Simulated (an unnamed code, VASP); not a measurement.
One calculation of MgSe, two programs

```xyz
4
Lattice="4.2637 0.0000 0.0000 -2.1318 3.6925 0.0000 0.0000 0.0000 6.8167" Properties=species:S:1:pos:R:3 pbc="T T T"
Mg    2.1318    1.2308    3.3969
Mg    0.0000    2.4616    6.8052
Se    2.1318    1.2308    5.9761
Se    0.0000    2.4616    2.5678
```

Change from the starting cell: equal xx and yy strain of +1 %, crystal datasets.

Alike in both runs: task electric field gradients; functional PBEsol; k mesh 7 × 7 × 4; occupations fermi-dirac, width 0.01 eV; no spin polarisation.

|  | VASP | unnamed code |
| --- | --- | --- |
| version | VASP 6.6.1 | unnamed code |
| potentials or method | VASP PAW PBE potentials, release 64 (Mg, Se), cutoff 520 eV | all-electron PAW with datasets made for the crystal, scalar-relativistic |

|  | VASP | unnamed code | unnamed code less VASP |
| --- | --- | --- | --- |
| gap on the k mesh at the Fermi level (eV) | 2.42 | 2.42 | -0.001 |
| pressure (GPa) | -1.2 | -1.2 | 0.00 |
| traceless stress, the component that is largest in VASP (GPa) | 0.48 | 0.47 | -0.007 |
| rms of the force components (eV/Å) | 0.042 | 0.042 | -0.0002 |
| size of Vzz on the site where it differs most (V/Å²) | 0.3 | 0.2 | -0.05 |

VASP's potentials were made for PBE, not for PBEsol. Atom by atom the forces differ by 0.000 eV/Å (rms over components). The unnamed code ran all-electron here, and VASP with PAW potentials.

How long it took:

- unnamed code: 7.6 s of wall time on 1 thread of an Arm Neoverse V2, started by `dft run input.yaml --threads 1 --pin off --max-ram 6144MiB --backend cpu --events-out ev --progress --plain --runs-dir out`.

Each run was timed once on a shared host, so it is rough. A run may also have computed things that aren't shown. The unnamed code was a development build. These times show the scale of the cost.
